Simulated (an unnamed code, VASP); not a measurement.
# One calculation of SnS2, two programs

Contents of POSCAR:

```
SnS2
1.0
    3.7156661309      0.0000000000      0.0000000000
   -1.8578330654      3.2178612614      0.0000000000
    0.0000000000      0.0000000000      5.8881846138
Sn S
1 2
Direct
    0.0000000000      0.0000000000      0.0000000000
    0.3333333333      0.6666666667      0.2454537324
    0.6666666667      0.3333333333      0.7545462676
```

INCAR.step1

```
PREC = Accurate ; ENCUT = 400
EDIFF = 1E-5 ; ISMEAR = 0
SIGMA = 0.01 ; LREAL = False
LASPH = True ; NELM = 120
ALGO = Normal ; ISIF = 2
LWAVE = True ; GGA = PE
NBANDS = 20 ; GGA_COMPAT = False
KPAR = 4
```

Contents of INCAR.step2:

```
PREC = Accurate ; ENCUT = 400
EDIFF = 1E-6 ; ISMEAR = 0
SIGMA = 0.01 ; LREAL = False
LASPH = True ; NELM = 120
ALGO = Normal ; ISIF = 2
LWAVE = False ; LCHARG = True
GGA = PE ; LHFCALC = True
HFSCREEN = 0.2079 ; PRECFOCK = Normal
LVHAR = True ; ISTART = 1
NBANDS = 20 ; GGA_COMPAT = False
KPAR = 4
```

KPOINTS

```
Automatic mesh
0
Gamma
  6 6 4
```

Input for the unnamed code:

```yaml
crystal:
  lattice:
    - [3.7156661309, 0.0, 0.0]
    - [-1.8578330654, 3.2178612614, 0.0]
    - [0.0, 0.0, 5.8881846138]
  atoms:
    - { symbol: Sn, position: [0.0, 0.0, 0.0] }
    - { symbol: S, position: [0.3333333333, 0.6666666667, 0.2454537324] }
    - { symbol: S, position: [0.6666666667, 0.3333333333, 0.7545462676] }
kpoints:
  mp_grid: { grid: [6, 6, 4] }
  band_path:
    path:
      - [0.0, 0.0, 0.0]
      - [0.5, 0.0, 0.0]
      - [0.3333333333, 0.3333333333, 0.0]
      - [0.0, 0.0, 0.5]
      - [0.5, 0.0, 0.5]
      - [0.3333333333, 0.3333333333, 0.5]
      - [0.0, -0.5, 0.25]
      - [0.0, 0.455729, 0.307292]
    npoints: 1
hamiltonian:
  xc: hse06
scf:
  occupations: { method: fixed }
  n_extra_bands: 4
output:
  forces: true
  stress: true
  eigenvalues: true
```

Change from the starting cell: epitaxial_xy strain +1.5%.

Alike in both runs: task single point; functional HSE06; k mesh 6 × 6 × 4; no spin polarisation.

|  | VASP | unnamed code |
| --- | --- | --- |
| version | VASP 6.6.1 | unnamed code |
| potentials or method | VASP PAW PBE potentials, release 64 (Sn_d, S) | plane waves, PAW |
| plane-wave cutoff (eV) | 400 | 420 |
| occupations | gaussian, width 0.01 eV | fixed |
| valence electrons in the cell | 26 | 26 |

The unnamed code gave:

```
gap on the k mesh at the Fermi level (eV)                     : 2.19
pressure (GPa)                                                : -1.6
traceless stress, the component that is largest in VASP (GPa) : 1.55
rms of the force components (eV/Å)                            : 0.126
```

Question: Estimate VASP's values.

Answer: gap on the k mesh at the Fermi level (eV): 2.20; pressure (GPa): -1.8; traceless stress, the component that is largest in VASP (GPa): 1.58; rms of the force components (eV/Å): 0.131.

Atom by atom the forces differ by 0.004 eV/Å (rms over components). The unnamed code's warnings: stress exchange threshold loose, stress scf threshold loose.

Run times:

- unnamed code: 94 s of wall time on 2 threads of an Arm Neoverse V1, started by `dft run input.yaml --threads 2 --pin off --max-ram 2211MiB --backend cpu --events-out ev --progress --plain --runs-dir out`.

Each time is that of a single run on a host shared with other jobs, which can slow it. A run may also have computed things that aren't shown. The unnamed code was a development build.
